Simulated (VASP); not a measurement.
Input of a VASP 6.6.1 run:

The input INCAR:

```
SYSTEM = Sr
PREC = Accurate ; ENCUT = 520
EDIFF = 1E-6 ; ISMEAR = -1
SIGMA = 0.1 ; LREAL = .False.
LASPH = .True. ; NELM = 100
ALGO = Normal ; ISIF = 2
LWAVE = .False. ; LCHARG = .False.
GGA = PE ; NBANDS = 17
```

The input KPOINTS:

```
Automatic mesh
0
Gamma
  10 10 5
  0 0 0
```

Contents of POSCAR:

```
Sr
1.0
    4.4359946666      0.0000000000      0.0000000000
   -2.2179973333      3.8416840724      0.0000000000
    0.0000000000      0.0000000000      7.2689602895
Sr
2
Direct
    0.3333333333      0.6666666667      0.2500000000
    0.6666666667      0.3333333333      0.7500000000
```

Potentials or basis: VASP PAW PBE potentials, release 64 (Sr_sv).

Run with:

```bash
$ cat potpaw_PBE.64/Sr_sv/POTCAR > POTCAR
$ mpirun -np 1 vasp_std > vasp.out
```

(1) What does it give for the pressure?

(2) Estimate the band gap on the k mesh.

## Answers

(1) -1.1 GPa.

(2) zero (bands 10 and 11 overlap by 0.18 eV).

Timing: the PBE single point behind this (2 atoms in its input) took 38 s of wall time on one MPI rank of AMD EPYC 9R45 (Zen 5). The host was shared with other jobs.
